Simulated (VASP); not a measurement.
Wanted: the native input for a VASP 6.6.1 run.

* Task: relaxation of cell and atoms
* Functional: r2SCAN
* Dispersion: rVV10
* Potentials or basis: VASP PAW PBE potentials, release 64 (B, N)
* Cutoff: 600 eV
* k mesh: 9 × 9 × 4
* Occupations: gaussian, width 0.1 eV
* Spin: no spin polarisation
* Dipole correction: no
* Further INCAR settings: ALGO = Normal; EDIFF = 1e-07; IBRION = 2; EDIFFG = -0.05; NSW = 100; ISIF = 3

BN:

```
CELL_PARAMETERS angstrom
2.54000 0.00000 0.00000
-1.27000 2.19970 0.00000
0.00000 0.00000 6.59800
ATOMIC_POSITIONS crystal
B 0.33333 0.66667 0.25000
B 0.66667 0.33333 0.75000
N 0.33333 0.66667 0.75000
N 0.66667 0.33333 0.25000
```

One way to write it, as run:

POSCAR

```
BN
1.0
    2.5400000000      0.0000000000      0.0000000000
   -1.2700000000      2.1997045300      0.0000000000
    0.0000000000      0.0000000000      6.5980000000
B N
2 2
Direct
    0.3333333300      0.6666666700      0.2500000000
    0.6666666700      0.3333333300      0.7500000000
    0.3333333300      0.6666666700      0.7500000000
    0.6666666700      0.3333333300      0.2500000000
```

INCAR.step1

```
PREC = Accurate
ENCUT = 600
ISMEAR = 0
SIGMA = 0.1
LREAL = False
LASPH = True
NELM = 100
GGA = PE
ALGO = Normal
EDIFF = 1E-4
LWAVE = True
LCHARG = False
```

INCAR.step2

```
PREC = Accurate
ENCUT = 600
EDIFF = 1E-7
ISMEAR = 0
SIGMA = 0.1
LREAL = False
LASPH = True
NELM = 100
ALGO = Normal
ISIF = 3
LWAVE = False
LCHARG = False
METAGGA = R2SCAN
LMIXTAU = True
LUSE_VDW = True
IVDW_NL = 2
BPARAM = 11.95
CPARAM = 0.0093
IBRION = 2
NSW = 100
EDIFFG = -0.05
ISTART = 1
```

KPOINTS

```
Automatic mesh
0
Gamma
  9 9 4
```

Potentials or basis: VASP PAW PBE potentials, release 64 (B, N).

The run is started by

```sh
$ cat potpaw_PBE.64/B/POTCAR potpaw_PBE.64/N/POTCAR > POTCAR
$ cp INCAR.step1 INCAR
$ mpirun -np 1 vasp_std > vasp.out
$ cp INCAR.step2 INCAR
$ mpirun -np 1 vasp_std > vasp.out
```

Results of the run:

```json
{
  "Relaxed volume": "8.95 Å³/atom",
  "Relaxed cell": "a = 2.503 Å, b = 2.503 Å, c = 6.594 Å, α = 90.00°, β = 90.00°, γ = 120.00°",
  "Space group after relaxing (to 0.1 Å)": "P6_3/mmc (No. 194)",
  "Energy gained by relaxing": "13.6 meV/atom",
  "Ionic steps": "3",
  "Pressure after relaxing": "-0.5 GPa",
  "Band gap on the k mesh": "4.98 eV (least direct gap 5.26 eV)"
}
```

Caveat: the PAW data sets were made with another functional, which shifts forces and pressure a little.

Wall time 5.3 min on 1 thread of Intel(R) Xeon(R) Platinum 8488C (Sapphire Rapids), on a shared host, peak memory 0.26 GiB.
